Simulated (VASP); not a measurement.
# CdHgSe2 (R3m) in VASP: further runs

CdHgSe2 is run at these levels: LDA; tasks: single point.

Program: VASP 6.6.1. These are calculated values, not measurements. Logs are shortened: lines on timing, memory, paths and dates and some standing lists are left out, and cuts for length are marked.

**1. The cell of the first run**

It takes space group R3m (No. 160, trigonal). Conventional cell: a = 4.271 Å, b = 4.271 Å, c = 20.877 Å, α = 90.00°, β = 90.00°, γ = 120.00°. Cd (site symmetry 3m) has 4 Se at 2.60 to 2.61 Å within 3.4 Å. Hg (site symmetry 3m) has 4 Se at 2.62 Å within 3.5 Å. Se (site symmetry 3m) has 3 Cd at 2.60 Å and 1 Hg at 2.62 Å within 3.4 Å. Se (site symmetry 3m) has 1 Cd at 2.61 Å and 3 Hg at 2.62 Å within 3.4 Å.

**2. Single point, LDA**

Contents of INCAR:

```
SYSTEM = CdHgSe2
PREC = Accurate
ENCUT = 520
EDIFF = 1E-7
ISMEAR = 0
SIGMA = 0.1
LREAL = .False.
LASPH = .True.
NELM = 100
ALGO = Normal
ISIF = 2
LWAVE = .False.
LCHARG = .False.
GGA = CA
NBANDS = 26
```

Contents of KPOINTS:

```
regular mesh
0
Gamma
  12 12 12
  0 0 0
```

Contents of POSCAR:

```
CdHgSe2
1.0
    2.1354065969      1.2328775736      6.9591372340
   -2.1354065969      1.2328775736      6.9591372340
    0.0000000000     -2.4657551471      6.9591372340
Cd Hg Se
1 1 2
Direct
    0.5005195594      0.5005195594      0.5005195594
    0.9997806191      0.9997806191      0.9997806191
    0.8740717124      0.8740717124      0.8740717124
    0.3756281092      0.3756281092      0.3756281092
```

Potentials or basis: VASP PAW LDA potentials, release 64 (Cd, Hg, Se).

Started as:

```sh
$ cat potpaw_LDA.64/Cd/POTCAR potpaw_LDA.64/Hg/POTCAR potpaw_LDA.64/Se/POTCAR > POTCAR
$ mpirun -np 1 vasp_std > vasp.out
```

OUTCAR:

```text
SYSTEM = CdHgSe2
   PREC = Accurate
   ENCUT = 520
   EDIFF = 1E-7
   ISMEAR = 0
   LREAL = .False.
   LASPH = .True.
   NELM = 100
   ISIF = 2
   GGA = CA

 ion  position               nearest neighbor table
   1  0.501  0.501  0.501-   3 2.60   3 2.60   3 2.60   4 2.61
   2  1.000  1.000  1.000-   4 2.62   4 2.62   4 2.62   3 2.62
   3  0.874  0.874  0.874-   1 2.60   1 2.60   1 2.60   2 2.62
   4  0.376  0.376  0.376-   1 2.61   2 2.62   2 2.62   2 2.62

  LATTYP: Found a trigonal (rhomboedric) cell.
 ALAT       =     7.3830575974
 COS(alpha) =     0.8326912545

  Lattice vectors:

 A1 = (   2.1354065969,   1.2328775736,   6.9591372340)
 A2 = (  -2.1354065969,   1.2328775736,   6.9591372340)
 A3 = (   0.0000000000,  -2.4657551471,   6.9591372340)

Analysis of symmetry for initial positions (statically):
=====================================================================
 Subroutine PRICEL returns:
 Original cell was already a primitive cell.

 Routine SETGRP: Setting up the symmetry group for a
 trigonal (rhombohedral) supercell.

 Subroutine GETGRP returns: Found  6 space group operations
 (whereof  6 operations were pure point group operations)
 out of a pool of 12 trial point group operations.

The static configuration has the point symmetry C_3v.

Analysis of symmetry for dynamics (positions and initial velocities):
=====================================================================
 Subroutine PRICEL returns:
 Original cell was already a primitive cell.

 Routine SETGRP: Setting up the symmetry group for a
 trigonal (rhombohedral) supercell.

 Subroutine GETGRP returns: Found  6 space group operations
 (whereof  6 operations were pure point group operations)
 out of a pool of 12 trial point group operations.

The dynamic configuration has the point symmetry C_3v.

 Subroutine INISYM returns: Found  6 space group operations
 (whereof  6 operations are pure point group operations),
 and found     1 'primitive' translations

----------------------------------------------------------------------------------------

                                     Primitive cell

  volume of cell :     109.9277

  direct lattice vectors                    reciprocal lattice vectors
     2.135406597  1.232877574  6.959137234     0.234147446  0.135185091  0.047898658
    -2.135406597  1.232877574  6.959137234    -0.234147446  0.135185091  0.047898658
     0.000000000 -2.465755147  6.959137234     0.000000000 -0.270370182  0.047898658

  length of vectors
     7.383057597  7.383057597  7.383057597     0.274580255  0.274580255  0.274580255

  position of ions in fractional coordinates (direct lattice)
     0.500519559  0.500519559  0.500519559
     0.999780619  0.999780619  0.999780619
     0.874071712  0.874071712  0.874071712
     0.375628109  0.375628109  0.375628109

  ion indices of the primitive-cell ions
   primitive index   ion index
                 1           1
                 2           2
                 3           3
                 4           4

----------------------------------------------------------------------------------------

 KPOINTS: regular mesh

Automatic generation of k-mesh.
 Grid dimensions read from file:
 generate k-points for:   12   12   12

 Generating k-lattice:

  Cartesian coordinates                     Fractional coordinates (reciprocal lattice)
     0.019512287  0.011265424  0.003991555     0.083333333  0.000000000 -0.000000000
    -0.019512287  0.011265424  0.003991555     0.000000000  0.083333333 -0.000000000
     0.000000000 -0.022530848  0.003991555     0.000000000  0.000000000  0.083333333

  Length of vectors
     0.022881688  0.022881688  0.022881688

  Shift w.r.t. Gamma in fractional coordinates (k-lattice)
     0.000000000  0.000000000  0.000000000

 Subroutine IBZKPT returns following result:
 ===========================================

 Found    189 irreducible k-points:

 Following reciprocal coordinates:
            Coordinates               Weight
  0.000000  0.000000  0.000000      1.000000
  0.083333  0.000000  0.000000      6.000000
  0.166667  0.000000  0.000000      6.000000
  0.250000  0.000000  0.000000      6.000000
  0.333333  0.000000  0.000000      6.000000
  0.416667  0.000000  0.000000      6.000000
[... 16 lines left out ...]
  0.500000  0.166667  0.000000     12.000000
 -0.416667  0.166667  0.000000     12.000000
 [... further k-points ...]
   k-points           NKPTS =    189   k-points in BZ     NKDIM =    189   number of bands    NBANDS=     26
   number of dos      NEDOS =    301   number of ions     NIONS =      4
   total plane-waves  NPLWV = 175616
   dimension x,y,z NGX =    56 NGY =   56 NGZ =   56
   dimension x,y,z NGXF=   112 NGYF=  112 NGZF=  112
   ions per type =               1   1   2
   NGX,Y,Z   is equivalent  to a cutoff of  12.61, 12.61, 12.61 a.u.
   NGXF,Y,Z  is equivalent  to a cutoff of  25.22, 25.22, 25.22 a.u.
 SYSTEM =  CdHgSe2
   PREC   = accura    normal or accurate (medium, high low for compatibility)
   ISTART =      0    job   : 0-new  1-cont  2-samecut
   ICHARG =      2    charge: 1-file 2-atom 10-const
   ISPIN  =      1    spin polarized calculation?
   LNONCOLLINEAR =      F non collinear calculations
   LSORBIT =      F    spin-orbit coupling
   LASPH  =      T    aspherical Exc in radial PAW
   ENCUT  =  520.0 eV  38.22 Ry    6.18 a.u.  13.73 13.73 13.73*2*pi/ulx,y,z
   NELM   =    100;   NELMIN=  2; NELMDL= -5     # of ELM steps
   EDIFF  = 0.1E-06   stopping-criterion for ELM
   LREAL  =      F    real-space projection
   EDIFFG = 0.1E-05   stopping-criterion for IOM
   NSW    =      0    number of steps for IOM
   IBRION =     -1    ionic relax: 0-MD 1-quasi-New 2-CG
   NFREE  =      0    steps in history (QN), initial steepest desc. (CG)
   ISIF   =      2    stress and relaxation
   ISYM   =      2    0-nonsym 1-usesym 2-fastsym
   POTIM  = 0.5000    time-step for ionic-motion
   TEBEG  =    0.0;   TEEND  =   0.0 temperature during run
   PSTRESS=    0.0 pullay stress
   NELECT =      36.0000    total number of electrons
   NUPDOWN=      -1.0000    fix difference up-down
   EMIN   =  10.00;   EMAX   =-10.00  energy-range for DOS
   EFERMI =   0.00;   METHOD = LEGACY
   ISMEAR =     0;   SIGMA  =   0.10  broadening in eV -4-tet -1-fermi 0-gaus
   EFERMI_NEDOS =   21; number of points for ismear=-14 and -15
   IALGO  =     38    algorithm
   IMIX   =      4    mixing-type and parameters
     AMIX     =   0.40;   BMIX     =  1.00
     AMIX_MAG =   1.60;   BMIX_MAG =  1.00
  volume/ion in A,a.u.               =      27.48       185.46
  Fermi-wavevector in a.u.,A,eV,Ry     =   1.128426  2.132417 17.324929  1.273346
  Thomas-Fermi vector in A             =   2.265116
   LORBIT       =      0    0 simple, 1 ext, 2 COOP (PROOUT), +10 PAW based schemes
   GGA     = CA    functional components
   LHFCALC =     F    Hartree Fock is set to
   AEXX    =    0.0000 exact exchange contribution
   IVDW    =     0    specifies the selected vdW correction
   LEPSILON=     F    determine dielectric tensor
   LRPA    =     F    only Hartree local field effects (RPA)
 non-spin polarized calculation
 Gauss-broadening in eV      SIGMA  =   0.10
  energy-cutoff  :      520.00
  volume of cell :      109.93
 maximum number of plane-waves:      2982
   NGX = 27   NGY = 27   NGZ = 27

 number of electron      36.0000001 magnetization

 Free energy of the ion-electron system (eV)
  ---------------------------------------------------
  ext. energy  EPLUGINS =         0.00000000
  ---------------------------------------------------
  free energy    TOTEN  =       -12.24397406 eV

  energy without entropy =      -12.24377847  energy(sigma->0) =      -12.24387626

 E-fermi :   1.5414     XC(G=0):  -9.4694

 val. band max:        1.4612949301   @ k =   0.0000   0.0000   0.0000
 cond. band min:       1.6709895199   @ k =   0.0833   0.0833   0.0833
 fundamental gap:      0.2096945898
 Fermi energy:         1.5413995110

 k-point     1 :       0.0000    0.0000    0.0000
  band No.  band energies     occupation
      1     -11.8123      2.00000
      2     -11.3321      2.00000
      3      -6.8388      2.00000
      4      -6.8388      2.00000
      5      -6.6432      2.00000
      6      -6.4886      2.00000
[... 18 lines left out ...]
     25       7.6385      0.00000
     26       8.4859      0.00000

 k-point     2 :       0.0833    0.0000    0.0000
  band No.  band energies     occupation
      1     -11.7850      2.00000
      2     -11.3206      2.00000
      3      -6.8278      2.00000
      4      -6.8276      2.00000
      5      -6.6351      2.00000
      6      -6.4922      2.00000
[... 18 lines left out ...]
     25       7.7928      0.00000
     26       8.5815      0.00000

 k-point     3 :       0.1667    0.0000    0.0000
  band No.  band energies     occupation
      1     -11.7082      2.00000
      2     -11.2903      2.00000
      3      -6.7980      2.00000
      4      -6.7938      2.00000
      5      -6.6129      2.00000
      6      -6.4996      2.00000
[... 18 lines left out ...]
     25       8.2124      0.00000
     26       8.5091      0.00000

 k-point     4 :       0.2500    0.0000    0.0000
  band No.  band energies     occupation
      1     -11.5966      2.00000
      2     -11.2533      2.00000
      3      -6.7588      2.00000
      4      -6.7436      2.00000
      5      -6.5817      2.00000
      6      -6.4972      2.00000
[... 18 lines left out ...]
     25       8.4577      0.00000
     26       8.7641      0.00000
[... 496 lines left out ...]
      1     -11.4188      2.00000
      2     -11.2242      2.00000
      3      -6.7282      2.00000
      4      -6.6603      2.00000
      5      -6.5643      2.00000
      6      -6.4786      2.00000
[... 18 lines left out ...]
     25       8.7887      0.00000
     26       9.7224      0.00000

 k-point    23 :       0.5000    0.1667    0.0000
  band No.  band energies     occupation
      1     -11.3231      2.00000
      2     -11.2224      2.00000
      3      -6.7086      2.00000
      4      -6.6472      2.00000
      5      -6.5494      2.00000
      6      -6.4730      2.00000
[... 18 lines left out ...]
     25       9.5287      0.00000
     26       9.7878      0.00000

 k-point    24 :      -0.4167    0.1667    0.0000
  band No.  band energies     occupation
      1     -11.2873      2.00000
      2     -11.2223      2.00000
      3      -6.7005      2.00000
      4      -6.6451      2.00000
      5      -6.5432      2.00000
      6      -6.4702      2.00000
[... 18 lines left out ...]
     25       9.4535      0.00000
     26       9.9817      0.00000

 [... further k-points ...]
[... 5 lines left out ...]
  --------------------------------------------------------------------------------------
  -------------------------------------------------------------------------------------
  Total        0.3542849      0.3542849      0.3274893      0.0000000      0.0000000      0.0000000
  in kB        5.1636410      5.1636410      4.7730991      0.0000000      0.0000000      0.0000000
  external PRESSURE =       5.0334604 kB  Pullay stress =       0.0000000 kB

 VOLUME and BASIS-vectors are now :
 -----------------------------------------------------------------------------
  energy-cutoff  :      520.00
  volume of cell :      109.93
      direct lattice vectors                 reciprocal lattice vectors
     2.135406597  1.232877574  6.959137234     0.234147446  0.135185091  0.047898658
    -2.135406597  1.232877574  6.959137234    -0.234147446  0.135185091  0.047898658
     0.000000000 -2.465755147  6.959137234     0.000000000 -0.270370182  0.047898658

 POSITION                                       TOTAL-FORCE (eV/Angst)
 -----------------------------------------------------------------------------------
      0.00000      0.00000     10.44955         0.000000     -0.000000     -0.004481
      0.00000      0.00000     20.87283         0.000000      0.000000      0.001786
      0.00000      0.00000     18.24835         0.000000     -0.000000     -0.011870
      0.00000      0.00000      7.84214         0.000000      0.000000      0.014565
 -----------------------------------------------------------------------------------
    total drift:                               -0.000000      0.000000     -0.000426

  FREE ENERGIE OF THE ION-ELECTRON SYSTEM (eV)
  ---------------------------------------------------
  free  energy   TOTEN  =       -12.2439740558 eV

  energy  without entropy=      -12.2437784721  energy(sigma->0) =      -12.24387626
```

Run time: 9.9 min. Hardware: 1 thread of Intel Xeon 6975P-C (Granite Rapids), shared host; peak memory 0.76 GiB.

What came out:

```
Free energy            : -12.2440 eV
Pressure               : 0.5 GPa
Largest force          : 0.015 eV/Å
Band gap on the k mesh : zero (filled and empty bands touch)
```

Forces on the atoms (eV/Å):
```
Cd   0.000  0.000 -0.004
Hg   0.000  0.000  0.002
Se   0.000  0.000 -0.012
Se   0.000  0.000  0.015
```

Caveat: spin-orbit coupling is left out, which moves the levels of the heavy elements.

(Part 1 of 2 ends here.)
